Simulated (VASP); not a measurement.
Write the native input for VASP 6.6.1 that does the following.

```yaml
Task: single point
Functional: r2SCAN
Potentials_or_basis: VASP PAW PBE potentials, release 64 (Al, O)
Cutoff: 660 eV
k_mesh: 12 × 12 × 4
Occupations: gaussian, width 0.05 eV
Spin: no spin polarisation
Dipole_correction: no
Further_INCAR_settings: ALGO = Normal; EDIFF = 1e-06; NBANDS = 20
```

Crystal: Al2O3.

```
Al O
1.0
     2.98587    0.00000    0.00000
    -1.49293    2.58584    0.00000
     0.00000    0.00000    7.60020
Al O
2 3
Cartesian
  0.0000 0.0000 2.1350
  0.0000 0.0000 5.4652
  0.0000 1.7239 1.5544
  1.4929 0.8619 6.0458
  0.0000 0.0000 3.8001
```

These files were run (other wordings do the same):

POSCAR

```
Al2O3
1.0
    2.9858669042      0.0000000000      0.0000000000
   -1.4929334521      2.5858365914      0.0000000000
    0.0000000000      0.0000000000      7.6001968010
Al O
2 3
Direct
    0.0000000000      0.0000000000      0.2809100435
    0.0000000000      0.0000000000      0.7190899565
    0.3333333333      0.6666666667      0.2045247354
    0.6666666667      0.3333333333      0.7954752646
    0.0000000000      0.0000000000      0.5000000000
```

INCAR.step1

```
SYSTEM = Al2O3
  ALGO = Normal
  EDIFF = 1E-5
  ENCUT = 660
  GGA = PE
  GGA_COMPAT = .False.
  ISMEAR = 0
  LASPH = .True.
  LCHARG = .False.
  LREAL = .False.
  LWAVE = .True.
  NBANDS = 20
  NELM = 120
  PREC = Accurate
  SIGMA = 0.05
```

INCAR.step2

```
SYSTEM = Al2O3
  ALGO = Normal
  EDIFF = 1E-6
  ENCUT = 660
  GGA_COMPAT = .False.
  ISIF = 2
  ISMEAR = 0
  ISTART = 1
  LASPH = .True.
  LCHARG = .False.
  LMIXTAU = .True.
  LREAL = .False.
  LWAVE = .False.
  METAGGA = R2SCAN
  NBANDS = 20
  NELM = 120
  PREC = Accurate
  SIGMA = 0.05
```

KPOINTS

```
k-points
0
Gamma
  12 12 4
  0 0 0
```

Potentials or basis: VASP PAW PBE potentials, release 64 (Al, O).

Launch:

```bash
$ cat potpaw_PBE.64/Al/POTCAR potpaw_PBE.64/O/POTCAR > POTCAR
$ cp INCAR.step1 INCAR
$ mpirun -np 1 vasp_std > vasp.out
$ cp INCAR.step2 INCAR
$ mpirun -np 1 vasp_std > vasp.out
```

It gave:

```yaml
Pressure: -0.3 GPa
Largest_force: 0.083 eV/Å
Band_gap_on_the_k_mesh: 3.14 eV
```

Caveat: the PAW data sets were made with another functional, which shifts forces and pressure a little.

It took 7.8 min on 1 thread of Intel Xeon 8481C (shared host), peak memory 0.28 GiB.
